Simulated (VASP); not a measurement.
# HfS2 in VASP: single point with PBE+D4

Aim: the single point of HfS2 with PBE+D4.

Program: VASP 6.6.1. These are calculated values, not measurements. Logs are shortened: lines on timing, memory, paths and dates and some standing lists are left out, and cuts for length are marked.

## (1) The cell of the first run

The cell holds a slab with vacuum, 3 atoms: a = 3.641 Å, b = 3.641 Å, c = 23.980 Å, α = 90.00°, β = 90.00°, γ = 120.00°.

## (2) Single point, PBE+D4

Contents of INCAR:

```
PREC     = Accurate       # precision mode
ENCUT    = 400            # plane-wave cutoff, eV
EDIFF    = 1E-6           # SCF threshold, eV
ISMEAR   = 0              # smearing method
SIGMA    = 0.04           # smearing width, eV
LREAL    = F              # projectors in reciprocal space
LASPH    = T              # aspherical terms in the spheres
NELM     = 120            # most SCF steps
ALGO     = Normal         # electronic algorithm
ISIF     = 2              # what is computed and relaxed
LWAVE    = F              # write WAVECAR
LCHARG   = F              # write CHGCAR
LDIPOL   = T            
IDIPOL   = 3            
DIPOL    = 0.5 0.5 0.376
GGA      = PE             # functional
IVDW     = 13             # dispersion correction
NBANDS   = 18             # bands
GGA_COMPAT= F            
NELMDL   = -8
```

Contents of KPOINTS:

```
regular mesh
0
Gamma
  12 12 1
```

Contents of POSCAR:

```
HfS2
1.0
    3.6412541697      0.0000000000      0.0000000000
   -1.8206270848      3.1534186126      0.0000000000
    0.0000000000      0.0000000000     23.9800000000
S Hf
2 1
Direct
    0.3333333333      0.6666666667      0.3158036764
    0.6666666667      0.3333333333      0.4361658285
    0.0000000000      0.0000000000      0.3760082960
```

Potentials or basis: VASP PAW PBE potentials, release 64 (S, Hf_pv).

On the command line:

```sh
> cat potpaw_PBE.64/S/POTCAR potpaw_PBE.64/Hf_pv/POTCAR > POTCAR
> mpirun -np 1 vasp_std > vasp.out
```

OUTCAR:

```text
PREC = Accurate
   ENCUT = 400
   EDIFF = 1E-6
   ISMEAR = 0
   LREAL = F
   LASPH = T
   NELM = 120
   ISIF = 2
   GGA = PE
   IVDW = 13
   NELMDL = -8

 ion  position               nearest neighbor table
   1  0.333  0.667  0.316-   3 2.55   3 2.55   3 2.55
   2  0.667  0.333  0.436-   3 2.55   3 2.55   3 2.55
   3  0.000  0.000  0.376-   2 2.55   2 2.55   2 2.55   1 2.55   1 2.55   1 2.55

  LATTYP: Found a hexagonal cell.
 ALAT       =     3.6412541697
 C/A-ratio  =     6.5856429907

  Lattice vectors:

 A1 = (   3.6412541697,   0.0000000000,   0.0000000000)
 A2 = (  -1.8206270848,   3.1534186126,   0.0000000000)
 A3 = (   0.0000000000,   0.0000000000,  23.9800000000)

Analysis of symmetry for initial positions (statically):
=====================================================================
 Subroutine PRICEL returns:
 Original cell was already a primitive cell.

 Routine SETGRP: Setting up the symmetry group for a
 hexagonal supercell.

 Subroutine GETGRP returns: Found  6 space group operations
 (whereof  6 operations were pure point group operations)
 out of a pool of 24 trial point group operations.

The static configuration has the point symmetry C_3v.

Analysis of symmetry for dynamics (positions and initial velocities):
=====================================================================
 Subroutine PRICEL returns:
 Original cell was already a primitive cell.

 Routine SETGRP: Setting up the symmetry group for a
 hexagonal supercell.

 Subroutine GETGRP returns: Found  6 space group operations
 (whereof  6 operations were pure point group operations)
 out of a pool of 24 trial point group operations.

The dynamic configuration has the point symmetry C_3v.

 Subroutine INISYM returns: Found  6 space group operations
 (whereof  6 operations are pure point group operations),
 and found     1 'primitive' translations

----------------------------------------------------------------------------------------

                                     Primitive cell

  volume of cell :     275.3479

  direct lattice vectors                    reciprocal lattice vectors
     3.641254170  0.000000000  0.000000000     0.274630650  0.158558080  0.000000000
    -1.820627085  3.153418613  0.000000000     0.000000000  0.317116160  0.000000000
     0.000000000  0.000000000 23.980000000     0.000000000  0.000000000  0.041701418

  length of vectors
     3.641254170  3.641254170 23.980000000     0.317116160  0.317116160  0.041701418

  position of ions in fractional coordinates (direct lattice)
     0.333333333  0.666666667  0.315803676
     0.666666667  0.333333333  0.436165829
     0.000000000  0.000000000  0.376008296

  ion indices of the primitive-cell ions
   primitive index   ion index
                 1           1
                 2           2
                 3           3

----------------------------------------------------------------------------------------

 KPOINTS: regular mesh

Automatic generation of k-mesh.
 Grid dimensions read from file:
 generate k-points for:   12   12    1

 Generating k-lattice:

  Cartesian coordinates                     Fractional coordinates (reciprocal lattice)
     0.022885888  0.013213173  0.000000000     0.083333333  0.000000000  0.000000000
     0.000000000  0.026426347  0.000000000     0.000000000  0.083333333  0.000000000
     0.000000000  0.000000000  0.041701418     0.000000000  0.000000000  1.000000000

  Length of vectors
     0.026426347  0.026426347  0.041701418

  Shift w.r.t. Gamma in fractional coordinates (k-lattice)
     0.000000000  0.000000000  0.000000000

 Subroutine IBZKPT returns following result:
 ===========================================

 Found     19 irreducible k-points:

 Following reciprocal coordinates:
            Coordinates               Weight
  0.000000  0.000000  0.000000      1.000000
  0.083333 -0.000000  0.000000      6.000000
  0.166667 -0.000000  0.000000      6.000000
  0.250000  0.000000  0.000000      6.000000
  0.333333  0.000000  0.000000      6.000000
  0.416667  0.000000  0.000000      6.000000
[... 11 lines left out ...]
  0.333333  0.250000  0.000000     12.000000
  0.333333  0.333333  0.000000      2.000000
   k-points           NKPTS =     19   k-points in BZ     NKDIM =     19   number of bands    NBANDS=     18
   number of dos      NEDOS =    301   number of ions     NIONS =      3
   total plane-waves  NPLWV =  92160
   dimension x,y,z NGX =    24 NGY =   24 NGZ =  160
   dimension x,y,z NGXF=    48 NGYF=   48 NGZF=  320
   ions per type =               2   1
   NGX,Y,Z   is equivalent  to a cutoff of  10.96, 10.96, 11.09 a.u.
   NGXF,Y,Z  is equivalent  to a cutoff of  21.91, 21.91, 22.18 a.u.
 SYSTEM =  unknown system
   PREC   = accura    normal or accurate (medium, high low for compatibility)
   ISTART =      0    job   : 0-new  1-cont  2-samecut
   ICHARG =      2    charge: 1-file 2-atom 10-const
   ISPIN  =      1    spin polarized calculation?
   LNONCOLLINEAR =      F non collinear calculations
   LSORBIT =      F    spin-orbit coupling
   LASPH  =      T    aspherical Exc in radial PAW
   ENCUT  =  400.0 eV  29.40 Ry    5.42 a.u.   5.94  5.94 39.11*2*pi/ulx,y,z
   NELM   =    120;   NELMIN=  2; NELMDL= -8     # of ELM steps
   EDIFF  = 0.1E-05   stopping-criterion for ELM
   LREAL  =      F    real-space projection
   EDIFFG = 0.1E-04   stopping-criterion for IOM
   NSW    =      0    number of steps for IOM
   IBRION =     -1    ionic relax: 0-MD 1-quasi-New 2-CG
   NFREE  =      0    steps in history (QN), initial steepest desc. (CG)
   ISIF   =      2    stress and relaxation
   ISYM   =      2    0-nonsym 1-usesym 2-fastsym
   POTIM  = 0.5000    time-step for ionic-motion
   TEBEG  =    0.0;   TEEND  =   0.0 temperature during run
   PSTRESS=    0.0 pullay stress
   NELECT =      22.0000    total number of electrons
   NUPDOWN=      -1.0000    fix difference up-down
   EMIN   =  10.00;   EMAX   =-10.00  energy-range for DOS
   EFERMI =   0.00;   METHOD = LEGACY
   ISMEAR =     0;   SIGMA  =   0.04  broadening in eV -4-tet -1-fermi 0-gaus
   EFERMI_NEDOS =   21; number of points for ismear=-14 and -15
   IALGO  =     38    algorithm
   IMIX   =      4    mixing-type and parameters
     AMIX     =   0.40;   BMIX     =  1.00
     AMIX_MAG =   1.60;   BMIX_MAG =  1.00
  volume/ion in A,a.u.               =      91.78       619.38
  Fermi-wavevector in a.u.,A,eV,Ry     =   0.705107  1.332459  6.764492  0.497176
  Thomas-Fermi vector in A             =   1.790529
   LORBIT       =      0    0 simple, 1 ext, 2 COOP (PROOUT), +10 PAW based schemes
   GGA     = PE    functional components
   LHFCALC =     F    Hartree Fock is set to
   AEXX    =    0.0000 exact exchange contribution
   IVDW    =    13    specifies the selected vdW correction
   LEPSILON=     F    determine dielectric tensor
   LRPA    =     F    only Hartree local field effects (RPA)
 non-spin polarized calculation
 Gauss-broadening in eV      SIGMA  =   0.04
  energy-cutoff  :      400.00
  volume of cell :      275.35
 maximum number of plane-waves:      5052
 NGX is ok and might be reduce to    24
   NGX = 11   NGY = 11   NGZ = 79

 number of electron      22.0000004 magnetization

 dipolmoment           0.000000      0.000000     -0.000236 electrons x Angstroem

 Free energy of the ion-electron system (eV)
  ---------------------------------------------------
  ext. energy  EPLUGINS =         0.00000000
  ---------------------------------------------------
  free energy    TOTEN  =       -22.92262173 eV

  energy without entropy =      -22.92262173  energy(sigma->0) =      -22.92262173

 E-fermi :  -3.8771     XC(G=0):  -2.7623

 val. band max:       -4.0724747010   @ k =   0.0000   0.0000   0.0000
 cond. band min:      -2.7631398119   @ k =   0.5000   0.0000   0.0000
 fundamental gap:      1.3093348891
 Fermi energy:        -3.8771190996

 k-point     1 :       0.0000    0.0000    0.0000
  band No.  band energies     occupation
      1     -34.7271      2.00000
      2     -34.6161      2.00000
      3     -34.6161      2.00000
      4     -16.8549      2.00000
      5     -15.4619      2.00000
      6      -8.0899      2.00000
[... 10 lines left out ...]
     17       1.6843      0.00000
     18       1.9275      0.00000

 k-point     2 :       0.0833   -0.0000    0.0000
  band No.  band energies     occupation
      1     -34.7247      2.00000
      2     -34.6288      2.00000
      3     -34.6190      2.00000
      4     -16.7756      2.00000
      5     -15.4677      2.00000
      6      -8.0027      2.00000
[... 10 lines left out ...]
     17       1.6380      0.00000
     18       2.0960      0.00000

 k-point     3 :       0.1667   -0.0000    0.0000
  band No.  band energies     occupation
      1     -34.7181      2.00000
      2     -34.6630      2.00000
      3     -34.6267      2.00000
      4     -16.5525      2.00000
      5     -15.4827      2.00000
      6      -7.7705      2.00000
[... 10 lines left out ...]
     17       2.0838      0.00000
     18       2.4964      0.00000

 k-point     4 :       0.2500    0.0000    0.0000
  band No.  band energies     occupation
      1     -34.7123      2.00000
      2     -34.7061      2.00000
      3     -34.6373      2.00000
      4     -16.2339      2.00000
      5     -15.4957      2.00000
      6      -7.6349      2.00000
[... 10 lines left out ...]
     17       2.7025      0.00000
     18       3.0029      0.00000

 k-point     5 :       0.3333    0.0000    0.0000
  band No.  band energies     occupation
      1     -34.7556      2.00000
      2     -34.6997      2.00000
      3     -34.6478      2.00000
      4     -15.9215      2.00000
      5     -15.4691      2.00000
      6      -8.0411      2.00000
[... 10 lines left out ...]
     17       2.6109      0.00000
     18       3.5620      0.00000

 k-point     6 :       0.4167    0.0000    0.0000
  band No.  band energies     occupation
      1     -34.7887      2.00000
      2     -34.6931      2.00000
      3     -34.6554      2.00000
      4     -15.7672      2.00000
      5     -15.3453      2.00000
      6      -8.5566      2.00000
[... 202 lines left out ...]
 k-point    16 :       0.4167    0.1667    0.0000
  band No.  band energies     occupation
      1     -34.7848      2.00000
      2     -34.6887      2.00000
      3     -34.6877      2.00000
      4     -15.6154      2.00000
      5     -15.3084      2.00000
      6      -8.4448      2.00000
[... 10 lines left out ...]
     17       3.3887      0.00000
     18       3.5326      0.00000

 k-point    17 :       0.2500    0.2500    0.0000
  band No.  band energies     occupation
      1     -34.7654      2.00000
      2     -34.6961      2.00000
      3     -34.6891      2.00000
      4     -15.5290      2.00000
      5     -15.4957      2.00000
      6      -7.9964      2.00000
[... 10 lines left out ...]
     17       3.8232      0.00000
     18       4.0055      0.00000

 k-point    18 :       0.3333    0.2500    0.0000
  band No.  band energies     occupation
      1     -34.7668      2.00000
      2     -34.7135      2.00000
      3     -34.6876      2.00000
      4     -15.5008      2.00000
      5     -15.3778      2.00000
      6      -8.0758      2.00000
[... 10 lines left out ...]
     17       3.8070      0.00000
     18       4.2397      0.00000

 k-point    19 :       0.3333    0.3333    0.0000
  band No.  band energies     occupation
      1     -34.7439      2.00000
      2     -34.7439      2.00000
      3     -34.6865      2.00000
      4     -15.4156      2.00000
      5     -15.4113      2.00000
      6      -7.7689      2.00000
[... 10 lines left out ...]
     17       3.9129      0.00000
     18       5.0771      0.00000

------------------------ aborting loop because EDIFF is reached ----------------------------------------

 vacuum level on the upper side and lower side of the slab       (xc-potential included)        -0.026        -0.016

  DFT-D4 for vdW energy calculation

  Edisp (eV):   -0.58300

  FORCE on cell =-STRESS in cart. coord.  units (eV):
  Direction    XX          YY          ZZ          XY          YZ          ZX
  --------------------------------------------------------------------------------------
  -------------------------------------------------------------------------------------
  Total      -0.56761    -0.56761    -0.19225    -0.00000    -0.00000     0.00000
  in kB      -3.30278    -3.30278    -1.11868    -0.00000    -0.00000     0.00000
  external pressure =       -2.57 kB  Pullay stress =        0.00 kB

 VOLUME and BASIS-vectors are now :
 -----------------------------------------------------------------------------
  energy-cutoff  :      400.00
  volume of cell :      275.35
      direct lattice vectors                 reciprocal lattice vectors
     3.641254170  0.000000000  0.000000000     0.274630650  0.158558080  0.000000000
    -1.820627085  3.153418613  0.000000000     0.000000000  0.317116160  0.000000000
     0.000000000  0.000000000 23.980000000     0.000000000  0.000000000  0.041701418

 POSITION                                       TOTAL-FORCE (eV/Angst)
 -----------------------------------------------------------------------------------
     -0.00000      2.10228      7.57297        -0.000000      0.000000      0.064994
      1.82063      1.05114     10.45926         0.000000     -0.000000     -0.055559
      0.00000      0.00000      9.01668        -0.000000      0.000000     -0.009436
 -----------------------------------------------------------------------------------
    total drift:                               -0.000000      0.000000      0.000508

  FREE ENERGIE OF THE ION-ELECTRON SYSTEM (eV)
  ---------------------------------------------------
  free  energy   TOTEN  =       -23.5056220849 eV

  energy  without entropy=      -23.5056220849  energy(sigma->0) =      -23.50562208

 vacuum level on the upper side and lower side of the slab         2.242         2.246
```

It took 66 s on 1 thread of Intel Xeon 8481C, shared host; peak memory 0.29 GiB.

What came out:

* Free energy: -23.5056 eV
* Largest force: 0.065 eV/Å
* Band gap on the k mesh: 1.31 eV (least direct gap 2.09 eV)
* Dispersion energy per atom: -0.194 eV

Forces on the atoms (eV/Å):
```
S    0.000  0.000  0.065
S    0.000  0.000 -0.056
Hf   0.000  0.000 -0.009
```

Caveat: spin-orbit coupling is left out, which moves the levels of the heavy elements.
